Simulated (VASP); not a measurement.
Write the native input for VASP 6.6.1 that does the following.

* Task: single point
* Functional: r2SCAN
* Potentials or basis: VASP PAW PBE potentials, release 64 (Ga_d, N)
* Cutoff: 520 eV
* k mesh: 12 × 12 × 12
* Occupations: gaussian, width 0.05 eV
* Spin: no spin polarisation
* Dipole correction: no
* Further INCAR settings: ALGO = Normal; EDIFF = 1e-06; NBANDS = 16

The system is GaN.

```
Ga N
1.0
    -0.48837    2.03766    2.03766
     2.03766   -0.48837    2.03766
     2.03766    2.03766   -0.48837
Ga N
1 1
Direct
  0.00000 0.00000 0.00000
  0.75000 0.75000 0.75000
```

This cell differs from its parent crystal: ratio of the length along [111] to the lengths across it x 0.71, volume and fractional coordinates fixed.

One way to write it, as run:

POSCAR

```
GaN
1.0
   -0.4883654917      2.0376629136      2.0376629136
    2.0376629136     -0.4883654917      2.0376629136
    2.0376629136      2.0376629136     -0.4883654917
Ga N
1 1
Direct
    0.0000000000      0.0000000000      0.0000000000
    0.7500000000      0.7500000000      0.7500000000
```

INCAR.step1

```
PREC = Accurate
ENCUT = 520
ISMEAR = 0
SIGMA = 0.05
LREAL = F
LASPH = T
NELM = 80
NBANDS = 16
GGA = PE
ALGO = Normal
EDIFF = 1E-4
LWAVE = T
LCHARG = F
```

INCAR.step2

```
PREC = Accurate
ENCUT = 520
EDIFF = 1E-6
ISMEAR = 0
SIGMA = 0.05
LREAL = F
LASPH = T
NELM = 80
ALGO = Normal
ISIF = 2
LWAVE = F
LCHARG = T
METAGGA = R2SCAN
LMIXTAU = T
LELF = T
LVHAR = T
NBANDS = 16
ISTART = 1
```

KPOINTS

```
Automatic mesh
0
Gamma
  12 12 12
```

Potentials or basis: VASP PAW PBE potentials, release 64 (Ga_d, N).

The run is started by

```sh
$ cat potpaw_PBE.64/Ga_d/POTCAR potpaw_PBE.64/N/POTCAR > POTCAR
$ cp INCAR.step1 INCAR
$ mpirun -np 1 vasp_std > vasp.out
$ cp INCAR.step2 INCAR
$ mpirun -np 1 vasp_std > vasp.out
```

Results of the run:

```json
{
  "Pressure": "39.9 GPa",
  "Largest force": "12.040 eV/Å",
  "Band gap on the k mesh": "0.68 eV, direct"
}
```

Caveat: the PAW data sets were made with another functional, which shifts forces and pressure a little.

Run time: 100 s on 1 thread of Intel(R) Xeon(R) Platinum 8559C (Emerald Rapids), on a shared host, peak memory 0.19 GiB.
